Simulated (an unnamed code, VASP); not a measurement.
## B2Pt2Cl in VASP and in the unnamed code

```
B Pt Cl
1.0
     3.30204    0.00000    0.00000
     0.00000    3.30204    0.00000
     0.00000    0.00000    7.56977
B Pt Cl
2 2 1
Direct
  0.50000 0.00000 0.37908
  0.00000 0.50000 0.37908
  0.50000 0.00000 0.61855
  0.00000 0.50000 0.61855
  0.00000 0.00000 0.67815
```

Alike in both runs: task relaxation of cell and atoms; functional PBE; k mesh 6 × 6 × 2; occupations gaussian, width 0.1 eV; no spin polarisation.

```csv
,VASP,unnamed code
version,VASP 6.6.1,unnamed code
potentials or method,"VASP PAW PBE potentials, release 64 (B, Pt_sv_GW, Cl)","scalar-relativistic, plane waves, PAW"
plane-wave cutoff (eV),570,420
valence electrons in the cell,49,49
```

```tsv
	VASP	unnamed code	unnamed code less VASP
gap on the k mesh at the Fermi level, each at its own relaxed structure (eV)	none	none	-
relaxed volume (Å³/atom)	19.10	20.35	+1.248
relaxed length of the cell vector where the two differ most in proportion (Å)	6.849	7.244	+0.3950
```

A gap of «none» marks a metal or a gap that the smearing closes. One of these differences is far larger than is usual between the two programs; its cause wasn't traced.

The k mesh is coarse, so the values compare programs but aren't converged. Neither program's run includes spin-orbit coupling. Noted on VASP's run: the volume moved by over 15 %.

Run times:

|  | VASP | unnamed code |
| --- | --- | --- |
| wall time | not given | 88 s |
| run on | 1 core | 1 thread |
| processor | Intel Xeon Platinum 8259CL (Skylake/Cascade Lake) | Arm Neoverse V1 |
| launch command | `mpirun -np 1 vasp_std > vasp.out` | `dft run input.yaml --threads 1 --pin off --max-ram 2560MiB --backend cpu --events-out ev --progress --plain --runs-dir out` |

Each run was timed once on a host shared with other jobs, which can slow it. The unnamed code's time covers its whole relaxation, of 16 steps. The unnamed code was a development build. These times show the scale of the cost.
